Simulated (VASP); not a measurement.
Set up this calculation in VASP 6.6.1, as the native input.

```
Task                   : single point
Functional             : PBEsol
Potentials or basis    : VASP PAW PBE potentials, release 64 (Se)
Cutoff                 : 520 eV
k mesh                 : 6 × 6 × 6
Occupations            : gaussian, width 0.1 eV
Spin                   : no spin polarisation
Dipole correction      : no
Further INCAR settings : ALGO = Normal; EDIFF = 1e-06; NBANDS = 16
```

The structure of Se lies in POSCAR:

```
Se
1.0
    1.8564978491      1.0718495329      5.8348460014
   -1.8564978491      1.0718495329      5.8348460014
    0.0000000000     -2.1436990659      5.8348460014
Se
3
Direct
    0.0000000000      0.0000000000      0.0000000000
    0.2437145252      0.2437145252      0.2437145252
    0.7562854748      0.7562854748      0.7562854748
```

The input as run:

INCAR

```
SYSTEM = Se
PREC = Accurate
ENCUT = 520
EDIFF = 1E-6
ISMEAR = 0
SIGMA = 0.1
LREAL = .False.
LASPH = .True.
NELM = 60
ALGO = Normal
ISIF = 2
LWAVE = .False.
LCHARG = .False.
GGA = PS
NBANDS = 16
```

KPOINTS

```
regular mesh
0
Gamma
  6 6 6
  0 0 0
```

Potentials or basis: VASP PAW PBE potentials, release 64 (Se).

Run with:

```console
$ cat potpaw_PBE.64/Se/POTCAR > POTCAR
$ mpirun -np 1 vasp_std > vasp.out
```

Results of the run:

```json
{"Pressure": "0.1 GPa", "Largest force": "0.009 eV/Å", "Band gap on the k mesh": "0.05 eV (least direct gap 0.15 eV)"}
```

Caveat: the smearing spreads over this small gap; the PAW data sets were made with another functional, which shifts forces and pressure a little.

Run time: 68 s on 1 thread of Intel(R) Xeon(R) Platinum 8259CL CPU @ 2.50GHz (Skylake/Cascade Lake), on a shared host, peak memory 0.3 GiB.
